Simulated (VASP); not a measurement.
# Ba7Ti8O24 (a cell with a defect) in VASP: single point with PBE

Aim: the single point of Ba7Ti8O24 (a cell with a defect) with PBE.

Program: VASP 6.6.1. These are calculated values, not measurements. Logs are shortened: lines on timing, memory, paths and dates and some standing lists are left out, and cuts for length are marked.

**1. The cell of the first run**

The cell holds a defect, 39 atoms: a = 7.969 Å, b = 7.969 Å, c = 8.411 Å, α = 90.00°, β = 90.00°, γ = 90.00°.

**2. Single point, PBE, collinear spin**

Input file INCAR:

```
SYSTEM = Ba7Ti8O24
ALGO     = Normal         ! electronic algorithm
EDIFF    = 1E-6           ! SCF threshold, eV
ENCUT    = 520            ! plane-wave cutoff, eV
GGA      = PE             ! functional
GGA_COMPAT= .FALSE.      
ISIF     = 2              ! what is computed and relaxed
ISMEAR   = -1             ! smearing method
ISPIN    = 2              ! spin polarisation
LASPH    = .TRUE.         ! aspherical terms in the spheres
LCHARG   = .TRUE.         ! write CHGCAR
LELF     = .TRUE.         ! ELF
LMAXMIX  = 4              ! l up to which the mixer works
LORBIT   = 11             ! projections on sites
LREAL    = Auto         
LVHAR    = .TRUE.       
LWAVE    = .FALSE.        ! write WAVECAR
MAGMOM   = -0.02 0 -0.01 0 -0.02 0 -0.01 0 0.19 0.08 0 0 0 0 0.09 0.1 0 0 0 0 0.15 0.3 0 0 0 0 0.08 0.07 0 0 0.01 0 0 0 0 0 0 0 0 ! initial moments
NBANDS   = 184            ! bands
NELECT   = 311.0        
NELM     = 200            ! most SCF steps
NUPDOWN  = 1.0            ! fixed moment
PREC     = Accurate       ! precision mode
SIGMA    = 0.01           ! smearing width, eV
```

Input file KPOINTS:

```
k-points
0
G
  1 1 1
  0 0 0
```

Input file POSCAR:

```
Ba7Ti8O24
1.0
    7.9691230600      0.0000000000      0.0000000000
    0.0000000000      7.9691230600      0.0000000000
    0.0000000000      0.0000000000      8.4107998800
Ti O Ba
8 24 7
Direct
   -0.0072683029      0.0034913503      0.0681511875
   -0.0066698681     -0.0165242774      0.5499904963
   -0.0081601199      0.5146617726      0.0611033442
   -0.0095866257      0.4957140165      0.5590527735
    0.4813120554      0.0021068818      0.0703299339
    0.4804915135     -0.0152625325      0.5469436992
    0.4828289099      0.5161466286      0.0626914214
    0.4816996765      0.4981349855      0.5571019483
    0.0065100011      0.2383473044      0.0245782807
    0.2545736820     -0.0054492821      0.0231429832
   -0.0017772344      0.0088141442      0.2772699426
    0.0076611943      0.2639248992      0.5233012392
    0.2537131106      0.0192304723      0.5279183982
    0.0046306224      0.0000062742      0.7618168416
    0.0012877201      0.7462043132      0.0202292294
    0.2548929142      0.4881404103      0.0237518432
   -0.0056582135      0.4952770801      0.2687942921
    0.0045897145      0.7535517967      0.5239861919
    0.2535346719      0.5078306571      0.5271503380
    0.0037371741      0.5016278416      0.7706072065
    0.5053500830      0.2362154513      0.0285926432
    0.7586788351     -0.0091266002      0.0294927954
    0.5064170762      0.0061489827      0.2803380218
    0.5088169639      0.2647446882      0.5244920891
    0.7607681491      0.0122145184      0.5239161629
    0.5034251535      0.0008659673      0.7589474356
    0.5084878185      0.7475148715      0.0247267802
    0.7573770608      0.4919912731      0.0241565610
    0.5082166469      0.4971898376      0.2698203539
    0.5132465604      0.7540079322      0.5280632120
    0.7584326349      0.5114718356      0.5255376496
    0.5006991321      0.5024476307      0.7696880311
    0.2459680928      0.2435654445      0.8000160622
    0.2430627543      0.2597997276      0.2964791739
    0.2438517997      0.7490233185      0.8028358891
    0.7457577145      0.2553033734      0.2928137674
    0.7445457869      0.2428425293      0.8020054093
    0.7467886937      0.7517928830      0.2969693769
    0.7447016385      0.7498004429      0.7996700785
```

Potentials or basis: VASP PAW PBE potentials, release 64 (Ti_sv, O, Ba_sv).

On the command line:

```console
$ cat potpaw_PBE.64/Ti_sv/POTCAR potpaw_PBE.64/O/POTCAR potpaw_PBE.64/Ba_sv/POTCAR > POTCAR
$ mpirun -np 1 vasp_gam > vasp.out
```

OUTCAR:

```text
SYSTEM = Ba7Ti8O24
   EDIFF = 1E-6
   ENCUT = 520
   GGA = PE
   ISIF = 2
   ISMEAR = -1
   ISPIN = 2
   LASPH = .TRUE.
   LORBIT = 11
   LREAL = Auto
   NELECT = 311.0
   NELM = 200
   NUPDOWN = 1.0
   PREC = Accurate

 ion  position               nearest neighbor table
   1  0.993  0.003  0.068-  11 1.76  22 1.90   9 1.91  15 2.09  10 2.12  36 3.39  38 3.40  34 3.44
                            37 3.54  33 3.58  39 3.62  35 3.62
   2  0.993  0.983  0.550-  14 1.79  18 1.85  25 1.88  13 2.10  12 2.25  11 2.30  38 3.43  39 3.44
                            35 3.46  37 3.56  33 3.57  36 3.64  34 3.65
   3  0.992  0.515  0.061-  17 1.75  15 1.88  28 1.90  16 2.13   9 2.23  38 3.36  36 3.45  34 3.47
                            39 3.50  35 3.50  37 3.65  33 3.69
   4  0.990  0.496  0.559-  20 1.78  31 1.87  12 1.88  18 2.08  19 2.12  17 2.44  39 3.47  37 3.47
                            33 3.51  35 3.52  34 3.53  36 3.53  38 3.58
   5  0.481  0.002  0.070-  23 1.78  10 1.85  21 1.91  27 2.08  22 2.24  34 3.38  36 3.47  38 3.48
                            33 3.52  35 3.57  37 3.63  39 3.69
   6  0.480  0.985  0.547-  26 1.80  13 1.84  30 1.86  24 2.25  25 2.25  23 2.26  35 3.42  33 3.50
                            38 3.52  39 3.53  34 3.58  37 3.64  36 3.70
   7  0.483  0.516  0.063-  29 1.76  16 1.86  27 1.88  28 2.22  21 2.26  34 3.42  38 3.44  35 3.44
                            36 3.53  39 3.57  33 3.63  37 3.73
   8  0.482  0.498  0.557-  32 1.79  19 1.84  24 1.89  30 2.07  31 2.22  29 2.43  33 3.44  35 3.44
                            34 3.47  39 3.55  37 3.57  36 3.62  38 3.65
   9  0.007  0.238  0.025-   1 1.91   3 2.23  33 2.69  37 2.80  34 2.97  36 3.07
[... 23 lines left out ...]
  33  0.246  0.244  0.800-   9 2.69  16 2.71  10 2.73  14 2.75  21 2.82  20 2.83  26 2.84  13 2.90
                            32 2.91  12 3.01  19 3.12  24 3.13   8 3.44   6 3.50   4 3.51   5 3.52
  34  0.243  0.260  0.296-  12 2.68  13 2.73  17 2.74  19 2.77  11 2.80  29 2.85  24 2.86  23 2.92
                            16 2.93   9 2.97  21 3.08  10 3.12   5 3.38   7 3.42   1 3.44   8 3.47
  35  0.244  0.749  0.803-  15 2.66  10 2.70  20 2.76  14 2.78  16 2.79  27 2.82  32 2.85  26 2.91
                            19 3.01  18 3.02  30 3.15  13 3.16   6 3.42   7 3.44   8 3.44   2 3.46
  36  0.746  0.255  0.293-  29 2.71  24 2.71  25 2.75  23 2.76  17 2.76  11 2.81  31 2.83  12 2.85
                            21 2.94  28 2.94  22 3.06   9 3.07   1 3.39   3 3.45   5 3.47   7 3.53
  37  0.745  0.243  0.802-  21 2.70  28 2.73  26 2.75  22 2.78   9 2.80  32 2.85  14 2.86  20 2.93
                            25 2.98  24 3.00  12 3.15  31 3.16   4 3.47   1 3.54   2 3.56   8 3.57
  38  0.747  0.752  0.297-  30 2.69  31 2.72  29 2.79  23 2.79  18 2.80  25 2.82  17 2.85  11 2.87
                            22 2.95  27 2.98  15 3.09  28 3.09   3 3.36   1 3.40   2 3.43   7 3.44
  39  0.745  0.750  0.800-  27 2.67  22 2.73  15 2.76  32 2.78  28 2.79  26 2.80  20 2.87  14 2.89
                            30 2.94  31 2.99  18 3.11  25 3.13   2 3.44   4 3.47   3 3.50   6 3.53

  LATTYP: Found a simple tetragonal cell.
 ALAT       =     7.9691230600
 C/A-ratio  =     1.0554235161

  Lattice vectors:

 A1 = (   7.9691230600,   0.0000000000,   0.0000000000)
 A2 = (   0.0000000000,   7.9691230600,   0.0000000000)
 A3 = (   0.0000000000,   0.0000000000,   8.4107998800)

Analysis of symmetry for initial positions (statically):
=====================================================================
 Subroutine PRICEL returns:
 Original cell was already a primitive cell.

 Routine SETGRP: Setting up the symmetry group for a
 simple tetragonal supercell.

 Subroutine GETGRP returns: Found  1 space group operations
 (whereof  1 operations were pure point group operations)
 out of a pool of 16 trial point group operations.

The static configuration has the point symmetry C_1 .

Analysis of symmetry for dynamics (positions and initial velocities):
=====================================================================
 Subroutine PRICEL returns:
 Original cell was already a primitive cell.

 Routine SETGRP: Setting up the symmetry group for a
 simple tetragonal supercell.

 Subroutine GETGRP returns: Found  1 space group operations
 (whereof  1 operations were pure point group operations)
 out of a pool of 16 trial point group operations.

The dynamic configuration has the point symmetry C_1 .

Analysis of structural, dynamic, and magnetic symmetry:
=====================================================================
 Subroutine PRICEL returns:
 Original cell was already a primitive cell.

 Routine SETGRP: Setting up the symmetry group for a
[... 155 lines left out ...]
   NELM   =    200;   NELMIN=  2; NELMDL= -5     # of ELM steps
   EDIFF  = 0.1E-05   stopping-criterion for ELM
   LREAL  =      T    real-space projection
   EDIFFG = 0.1E-04   stopping-criterion for IOM
   NSW    =      0    number of steps for IOM
   IBRION =     -1    ionic relax: 0-MD 1-quasi-New 2-CG
   NFREE  =      0    steps in history (QN), initial steepest desc. (CG)
   ISIF   =      2    stress and relaxation
   ISYM   =      2    0-nonsym 1-usesym 2-fastsym
   POTIM  = 0.5000    time-step for ionic-motion
   TEBEG  =    0.0;   TEEND  =   0.0 temperature during run
   PSTRESS=    0.0 pullay stress
   NELECT =     311.0000    total number of electrons
   NUPDOWN=       1.0000    fix difference up-down
   EMIN   =  10.00;   EMAX   =-10.00  energy-range for DOS
   EFERMI =   0.00;   METHOD = LEGACY
   ISMEAR =    -1;   SIGMA  =   0.01  broadening in eV -4-tet -1-fermi 0-gaus
   EFERMI_NEDOS =   21; number of points for ismear=-14 and -15
   IALGO  =     38    algorithm
   IMIX   =      4    mixing-type and parameters
     AMIX     =   0.40;   BMIX     =  1.00
     AMIX_MAG =   1.60;   BMIX_MAG =  1.00
  volume/ion in A,a.u.               =      13.70        92.43
  Fermi-wavevector in a.u.,A,eV,Ry     =   1.367022  2.583297 25.425876  1.868749
  Thomas-Fermi vector in A             =   2.493111
   LORBIT       =     11    0 simple, 1 ext, 2 COOP (PROOUT), +10 PAW based schemes
   GGA     = PE    functional components
   LHFCALC =     F    Hartree Fock is set to
   AEXX    =    0.0000 exact exchange contribution
   IVDW    =     0    specifies the selected vdW correction
   LEPSILON=     F    determine dielectric tensor
   LRPA    =     F    only Hartree local field effects (RPA)
 spin polarized calculation
  energy-cutoff  :      520.00
  volume of cell :      534.14
 maximum number of plane-waves:      7212
 NGX is ok and might be reduce to    60
   NGX = 29   NGY = 29   NGZ = 31

 number of electron     311.0000000 magnetization       0.9999997

 Free energy of the ion-electron system (eV)
  ---------------------------------------------------
  ext. energy  EPLUGINS =         0.00000000
  ---------------------------------------------------
  free energy    TOTEN  =      -306.02017011 eV

  energy without entropy =     -306.01740830  energy(sigma->0) =     -306.01878920

 E-fermi :   3.1672     XC(G=0): -10.6949

 val. band max:        3.1327199419   @ k =   0.0000   0.0000   0.0000
 cond. band min:       3.2015868614   @ k =   0.0000   0.0000   0.0000
 fundamental gap:      0.0688669195
 Fermi energy:         3.3591614425

 spin component 1

 k-point     1 :       0.0000    0.0000    0.0000
  band No.  band energies     occupation
      1     -53.1301      1.00000
      2     -53.1292      1.00000
      3     -53.1193      1.00000
      4     -53.0990      1.00000
      5     -53.0632      1.00000
      6     -53.0557      1.00000
[... 159 lines left out ...]
    166       6.9364      0.00000
    167       6.9401      0.00000
 Fermi energy:         3.1671534017

 spin component 2

 k-point     1 :       0.0000    0.0000    0.0000
  band No.  band energies     occupation
      1     -53.1476      1.00000
      2     -53.1347      1.00000
      3     -53.1259      1.00000
      4     -53.1245      1.00000
      5     -53.0886      1.00000
      6     -53.0783      1.00000
[... 159 lines left out ...]
    166       6.9376      0.00000
    167       6.9639      0.00000
 [bands above 167 left out]

------------------------ aborting loop because EDIFF is reached ----------------------------------------

  FORCE on cell =-STRESS in cart. coord.  units (eV):
  Direction    XX          YY          ZZ          XY          YZ          ZX
  --------------------------------------------------------------------------------------
  -------------------------------------------------------------------------------------
  Total       16.6187698     14.7310869     30.3078827      0.1187282      0.1149724     -3.8412759
  in kB       49.8483846     44.1862358     90.9091954      0.3561280      0.3448625    -11.5219959
  external PRESSURE =      61.6479386 kB  Pullay stress =       0.0000000 kB

 VOLUME and BASIS-vectors are now :
 -----------------------------------------------------------------------------
  energy-cutoff  :      520.00
  volume of cell :      534.14
      direct lattice vectors                 reciprocal lattice vectors
     7.969123060  0.000000000  0.000000000     0.125484321  0.000000000  0.000000000
     0.000000000  7.969123060  0.000000000     0.000000000  0.125484321  0.000000000
     0.000000000  0.000000000  8.410799880     0.000000000  0.000000000  0.118894756

 POSITION                                       TOTAL-FORCE (eV/Angst)
 -----------------------------------------------------------------------------------
      7.91120      0.02782      0.57321         0.055804     -0.050371     -0.086932
      7.91597      7.83744      4.62586         0.059363      0.039432     -0.092912
      7.90409      4.10140      0.51393         0.061379     -0.040431     -0.095840
      7.89273      3.95041      4.70208         0.050328      0.048623     -0.096752
      3.83563      0.01679      0.59153         0.044488     -0.050243     -0.065242
      3.82910      7.84749      4.60023         0.043188      0.045936     -0.103315
[... 31 lines left out ...]
      5.95125      5.99113      2.49775         0.025291      0.009635     -0.056376
      5.93462      5.97525      6.72587         0.032332     -0.003675     -0.090258
 -----------------------------------------------------------------------------------
    total drift:                                0.017897      0.011264      0.023555

  FREE ENERGIE OF THE ION-ELECTRON SYSTEM (eV)
  ---------------------------------------------------
  free  energy   TOTEN  =      -306.0201701123 eV

  energy  without entropy=     -306.0174082960  energy(sigma->0) =     -306.01878920

 total charge

# of ion       s       p       d       tot
------------------------------------------
    1        2.226   6.278   1.884  10.387
    2        2.224   6.291   1.870  10.385
    3        2.224   6.275   1.890  10.388
    4        2.226   6.298   1.873  10.397
    5        2.224   6.271   1.889  10.383
    6        2.222   6.281   1.873  10.376
[... 31 lines left out ...]
   38        2.007   5.656   0.310   7.973
   39        2.008   5.652   0.325   7.985
--------------------------------------------------
tot         69.479 172.855  17.270 259.604

 magnetization (x)

# of ion       s       p       d       tot
------------------------------------------
    1       -0.000  -0.000  -0.007  -0.008
    2       -0.001  -0.001  -0.023  -0.025
    3       -0.000  -0.000  -0.006  -0.006
    4       -0.001  -0.001  -0.026  -0.028
    5       -0.000  -0.000  -0.007  -0.007
    6       -0.001  -0.001  -0.019  -0.020
[... 31 lines left out ...]
   38       -0.000  -0.000  -0.002  -0.002
   39       -0.000  -0.000  -0.002  -0.002
--------------------------------------------------
tot          0.009   0.968  -0.130   0.847
```

Wall time 6.3 min (1 thread of Oxide Virtual Turin-like, shared host); peak memory 0.69 GiB.

What came out:

* Free energy: -306.0202 eV
* Largest force: 0.121 eV/Å
* Net moment: 1.00 μB per cell
* Site moments: Ti -0.01, -0.03, -0.02 (each value once); O +0.03, +0.02, +0.00, +0.11, +0.07, +0.10, +0.12, +0.08 (each value once); Ba -0.00 μB
* Valence electrons inside the program's atomic spheres: Ti 10.39, 10.38, 10.40 (each value once); O 5.02, 5.04, 5.05, 5.01, 5.03, 5.00 (each value once); Ba 7.98, 7.97, 7.99, 7.96 (each value once)

Forces on the atoms (eV/Å):
```
Ti   0.056 -0.050 -0.087
Ti   0.059  0.039 -0.093
Ti   0.061 -0.040 -0.096
Ti   0.050  0.049 -0.097
Ti   0.044 -0.050 -0.065
Ti   0.043  0.046 -0.103
Ti   0.043 -0.021 -0.096
Ti   0.045  0.049 -0.086
O   -0.022  0.039  0.043
O   -0.056  0.005  0.067
O    0.019 -0.034  0.085
O   -0.032 -0.049  0.040
O   -0.055 -0.044  0.011
O   -0.019 -0.001  0.077
O   -0.012  0.043  0.070
O   -0.053  0.020  0.038
O    0.016  0.041  0.091
O    0.027 -0.047  0.003
O   -0.053  0.022  0.012
O   -0.018 -0.014  0.082
O   -0.021  0.042  0.037
O   -0.046  0.014  0.041
O   -0.046 -0.022  0.076
O   -0.015 -0.049  0.031
O   -0.049 -0.007  0.024
O   -0.015 -0.006  0.080
O   -0.027  0.045  0.052
O   -0.042  0.014  0.032
O   -0.039  0.029  0.094
O   -0.048 -0.044  0.024
O   -0.052 -0.029  0.038
O   -0.006 -0.013  0.079
Ba   0.038  0.023 -0.091
Ba   0.050 -0.010 -0.055
Ba   0.053 -0.007 -0.096
Ba   0.029 -0.007 -0.024
Ba   0.031  0.018 -0.093
Ba   0.025  0.010 -0.056
Ba   0.032 -0.004 -0.090
```

Caveat: the k points lie up to 0.79 Å⁻¹ apart; the cell carries a net charge on a neutralising background, which shifts energy and pressure; the cell is charged against a uniform background, so pressure and absolute levels hang on convention; spin-orbit coupling is left out, which moves the levels of the heavy elements; the total moment is fixed, so each spin has its own Fermi level and the state may be an excited one.
